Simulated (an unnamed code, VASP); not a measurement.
## Two plane-wave programs on Si8N

```xyz
9
Lattice="4.6580 2.6893 1.8598 -4.6580 2.6893 1.8598 0.0000 -5.3786 1.8598" Properties=species:S:1:pos:R:3 pbc="T T T"
Si   -3.2529   -0.8235    2.3616
Si    3.2529    0.8235    3.2178
Si    0.0000    0.0000    3.9921
Si   -0.9133   -3.2289    3.2178
Si   -2.3396    2.4054    3.2178
Si    0.9133    3.2289    2.3616
Si    0.0000    0.0000    1.5873
Si    2.3396   -2.4054    2.3616
N    -0.4841    6.1871   -1.7299
```

Alike in both runs: task single point; functional LDA; k mesh 6 × 6 × 6; occupations gaussian, width 0.15 eV; no spin polarisation.

|  | VASP | unnamed code |
| --- | --- | --- |
| version | VASP 6.6.1 | unnamed code |
| potentials or method | VASP PAW LDA potentials, release 64 (Si, N) | scalar-relativistic, plane waves, PAW |
| plane-wave cutoff (eV) | 520 | 600 |
| valence electrons in the cell | 37 | 37 |

|  | VASP | unnamed code | unnamed code less VASP |
| --- | --- | --- | --- |
| gap on the k mesh at the Fermi level (eV) | none | none | - |
| pressure (GPa) | 3.6 | 3.5 | -0.10 |
| traceless stress, the component that is largest in VASP (GPa) | -5.34 | -5.32 | +0.019 |
| rms of the force components (eV/Å) | 0.621 | 0.624 | +0.0029 |

The unnamed code warns that its potentials were made for another functional, while VASP's fit it. LDA's correlation is that of Perdew and Zunger in VASP and of Perdew and Wang (1992) in the unnamed code. Atom by atom the forces differ by 0.014 eV/Å (rms over components). A gap of «none» marks a metal or a gap that the smearing closes.

Cost of the runs:

|  | VASP | unnamed code |
| --- | --- | --- |
| wall time | not given | 22 s |
| run on | 1 core | 4 threads |
| processor | virtual AMD Turin | Arm Neoverse V2 |
| launch command | `mpirun -np 1 vasp_std > vasp.out` | `dft run input.yaml --threads 4 --pin off --max-ram 8192MiB --backend cpu --events-out ev --progress --plain --runs-dir out` |

Each time is that of a single run on a shared host, so it is rough. A time includes anything else that the run computed. The unnamed code was a development build. These times show the scale of the cost.
